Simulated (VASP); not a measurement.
Input of a VASP 6.6.1 run:

Contents of POSCAR:

```
Ag
1.0
   -1.7776690046      1.7776690046      1.7776690046
    1.7776690046     -1.7776690046      1.7776690046
    1.7776690046      1.7776690046     -1.7776690046
Ag
1
Direct
    0.0000000000      0.0000000000      0.0000000000
```

The input INCAR.step1:

```
ALGO     = Normal         # electronic algorithm
EDIFF    = 1E-5           # SCF threshold, eV
ENCUT    = 520            # plane-wave cutoff, eV
GGA      = PE             # functional
ISIF     = 2              # what is computed and relaxed
ISMEAR   = -1             # smearing method
LASPH    = T              # aspherical terms in the spheres
LCHARG   = F              # write CHGCAR
LREAL    = F              # projectors in reciprocal space
LWAVE    = T              # write WAVECAR
NBANDS   = 12             # bands
NELM     = 60             # most SCF steps
PREC     = Accurate       # precision mode
SIGMA    = 0.05           # smearing width, eV
```

The input INCAR.step2:

```
AEXX     = 1.0            # exact-exchange fraction
AGGAC    = 0.0          
ALDAC    = 0.0          
ALGO     = Normal         # electronic algorithm
EDIFF    = 1E-6           # SCF threshold, eV
ENCUT    = 520            # plane-wave cutoff, eV
GGA      = PE             # functional
ISIF     = 2              # what is computed and relaxed
ISMEAR   = -1             # smearing method
ISTART   = 1            
LASPH    = T              # aspherical terms in the spheres
LCHARG   = F              # write CHGCAR
LHFCALC  = T              # exact exchange
LREAL    = F              # projectors in reciprocal space
LWAVE    = F              # write WAVECAR
NBANDS   = 12             # bands
NELM     = 60             # most SCF steps
PREC     = Accurate       # precision mode
PRECFOCK = Normal       
SIGMA    = 0.05           # smearing width, eV
```

KPOINTS

```
k-points
0
Gamma
  6 6 6
```

Potentials or basis: VASP PAW PBE potentials, release 64 (Ag).

Run with:

```bash
$ cat potpaw_PBE.64/Ag/POTCAR > POTCAR
$ cp INCAR.step1 INCAR
$ mpirun -np 1 vasp_std > vasp.out
$ cp INCAR.step2 INCAR
$ mpirun -np 1 vasp_std > vasp.out
```

Question: What does it give for the band gap on the k mesh?

Answer: Zero (an odd number of electrons rules out a gap without spin polarisation).

Question: Estimate the pressure.

Answer: 0.2 GPa.

Caveat: the k points lie up to 0.42 Å⁻¹ apart, too coarse for converged energies and pressures of a metal; the PAW data sets were made with another functional, which shifts forces and pressure a little.

The HF single point behind this took 6.6 min (wall time) on one MPI rank of Intel Xeon 6975P-C (Granite Rapids). The host was shared, so the time is rough.
